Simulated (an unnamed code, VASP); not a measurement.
One calculation of GaAs, two programs

File POSCAR:

```
GaAs
1.0
    0.0000000000      2.8330831910      2.8330831910
    2.8330831910      0.0000000000      2.8330831910
    2.8330831910      2.8330831910      0.0000000000
Ga As
1 1
Direct
    0.0000000000      0.0000000000      0.0000000000
    0.2500000000      0.2500000000      0.2500000000
```

Contents of INCAR.step1:

```
SYSTEM = GaAs
ALGO = Normal
EDIFF = 1E-5
ENCUT = 440
GGA = PE
GGA_COMPAT = .FALSE.
ISIF = 2
ISMEAR = 0
LASPH = .TRUE.
LREAL = .FALSE.
LWAVE = .TRUE.
NBANDS = 21
NELM = 120
PREC = Accurate
SIGMA = 0.01
```

File INCAR.step2:

```
SYSTEM = GaAs
AEXX = 0.5
ALGO = Normal
EDIFF = 1E-6
ENCUT = 440
GGA_COMPAT = .FALSE.
ISIF = 2
ISMEAR = 0
ISTART = 1
LASPH = .TRUE.
LCHARG = .TRUE.
LELF = .TRUE.
LHFCALC = .TRUE.
LMIXTAU = .TRUE.
LREAL = .FALSE.
LVHAR = .TRUE.
LWAVE = .FALSE.
METAGGA = R2SCAN
NBANDS = 21
NELM = 120
PREC = Accurate
PRECFOCK = Normal
SIGMA = 0.01
```

Contents of KPOINTS:

```
k-points
0
G
  4 4 4
  0 0 0
```

Input for the unnamed code:

```yaml
crystal:
  lattice:
    - [0.0, 2.833083191, 2.833083191]
    - [2.833083191, 0.0, 2.833083191]
    - [2.833083191, 2.833083191, 0.0]
  atoms:
    - { symbol: Ga, position: [0.0, 0.0, 0.0] }
    - { symbol: As, position: [0.25, 0.25, 0.25] }
kpoints:
  mp_grid: { grid: [4, 4, 4] }
hamiltonian:
  xc: r2scan50
scf:
  occupations: { method: fixed }
  n_extra_bands: 4
output:
  forces: true
  stress: true
  eigenvalues: true
```

Alike in both runs: task single point; functional r2SCAN50; k mesh 4 × 4 × 4; no spin polarisation.

|  | VASP | unnamed code |
| --- | --- | --- |
| version | VASP 6.6.1 | unnamed code |
| potentials or method | VASP PAW PBE potentials, release 64 (Ga_d, As_d) | plane waves |
| plane-wave cutoff (eV) | 440 | 500 |
| occupations | gaussian, width 0.01 eV | fixed |
| valence electrons in the cell | 28 | 28 |

The unnamed code gave:

| Quantity | Value |
| --- | --- |
| gap on the k mesh at the Fermi level (eV) | 3.78 |

Q: What did VASP give for the same quantities?

A: gap on the k mesh at the Fermi level (eV): 3.84.

VASP's potentials were made for PBE, not for r2SCAN50. The unnamed code's warnings: stress exchange threshold loose, stress scf threshold loose.

The k mesh is coarse, so the values compare programs but aren't converged.

How long it took:

|  | unnamed code | VASP |
| --- | --- | --- |
| wall time | 16 s | not given |
| run on | 4 threads | 1 core |
| processor | Arm Neoverse N1 | Intel Xeon Platinum 8488C (Sapphire Rapids) |
| launch command | `dft run input.yaml --threads 4 --pin off --max-ram 3686MiB --backend cpu --events-out ev --progress --plain --runs-dir out` | `mpirun -np 1 vasp_std > vasp.out` |

Each time is that of a single run on a host shared with other jobs, which can slow it. A time includes anything else that the run computed. The unnamed code was a development build. These times show the scale of the cost.
